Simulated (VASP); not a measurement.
## AlB2As3: relaxation of cell and atoms with PBE

AlB2As3:

```
Al B As
1.0
     3.57885    0.00000    0.00000
    -1.78943    3.09938    0.00000
     0.00000    0.00000   18.25460
Al B As
2 4 6
Direct
  0.33333 0.66667 0.99500
  0.33333 0.66667 0.34246
  0.33333 0.66667 0.66834
  0.66667 0.33333 0.16783
  0.66667 0.33333 0.51583
  0.66667 0.33333 0.82038
  0.33333 0.66667 0.13126
  0.33333 0.66667 0.47877
  0.33333 0.66667 0.78371
  0.66667 0.33333 0.28234
  0.66667 0.33333 0.63127
  0.66667 0.33333 0.93480
```

| Item | Value |
| --- | --- |
| Program | VASP 6.6.1 |
| Task | relaxation of cell and atoms |
| Functional | PBE |
| Potentials or basis | VASP PAW PBE potentials, release 64 (Al, B, As) |
| Cutoff | 600 eV |
| k mesh | 12 × 12 × 2 |
| Occupations | gaussian, width 0.01 eV |
| Spin | no spin polarisation |
| Dipole correction | no |
| Further INCAR settings | ALGO = Normal; EDIFF = 1e-07; IBRION = 2; EDIFFG = -0.01; NSW = 100; ISIF = 3 |

| Property | Result |
| --- | --- |
| Relaxed volume | 16.93 Å³/atom |
| Relaxed cell | a = 3.583 Å, b = 3.583 Å, c = 18.273 Å, α = 90.00°, β = 90.00°, γ = 120.00° |
| Space group after relaxing (to 0.1 Å) | P3m1 (No. 156) |
| Energy gained by relaxing | 0.1 meV/atom |
| Ionic steps | 6 |
| Pressure after relaxing | 0.0 GPa |
| Largest force after relaxing | 0.008 eV/Å |
| Band gap on the k mesh | 0.05 eV (least direct gap 0.17 eV) |

Forces on the atoms (eV/Å):
```
Al   0.000  0.000  0.005
Al   0.000  0.000 -0.002
B    0.000  0.000  0.005
B    0.000  0.000 -0.003
B    0.000  0.000 -0.005
B    0.000  0.000  0.006
As   0.000  0.000  0.002
As   0.000  0.000 -0.005
As   0.000  0.000  0.006
As   0.000  0.000 -0.008
As   0.000  0.000 -0.003
As   0.000  0.000  0.003
```

Step by step:
```
step  energy change (eV)  largest force (eV/Å)  pressure (GPa)  volume (Å³)
   1              0.0000                0.0734            0.29       202.48
   2             -0.0007                0.0418           -0.15       203.37
   3             -0.0009                0.0240           -0.01       203.08
   4             -0.0010                0.0150           -0.01       203.12
   5             -0.0010                0.0170           -0.01       203.14
   6             -0.0011                0.0084            0.00       203.13
```

Final structure:
```
Al B As
1.0
     3.58275    0.00000    0.00000
    -1.79137    3.10275    0.00000
     0.00000    0.00000   18.27265
Al B As
2 4 6
Direct
  0.33333 0.66667 0.99482
  0.33333 0.66667 0.34238
  0.33333 0.66667 0.66835
  0.66667 0.33333 0.16784
  0.66667 0.33333 0.51572
  0.66667 0.33333 0.82046
  0.33333 0.66667 0.13113
  0.33333 0.66667 0.47859
  0.33333 0.66667 0.78386
  0.66667 0.33333 0.28251
  0.66667 0.33333 0.63132
  0.66667 0.33333 0.93503
```

Levels at points of the mesh, in eV from the valence-band top:
| k point | band 22 | band 23 | band 24 | band 25 | band 26 | band 27 |
| --- | --- | --- | --- | --- | --- | --- |
| (0.00, 0.00, 0.00) | -0.19 | 0.00 | 0.00 | 0.17 | 0.71 | 0.90 |
| (0.50, 0.00, 0.00) | -3.09 | -1.85 | -1.61 | 0.18 | 0.25 | 0.46 |
| (0.00, 0.00, 0.50) | -0.17 | -0.03 | -0.03 | 0.17 | 0.79 | 0.90 |
| (0.50, 0.00, 0.50) | -3.13 | -1.82 | -1.64 | 0.19 | 0.34 | 0.60 |

Run time: 37 min on 1 thread of Intel Xeon 8259CL, on a shared host, peak memory 0.55 GiB.

Caveat: semilocal functionals underestimate gaps, and a narrow one can read as zero. A k mesh can miss the band edges.
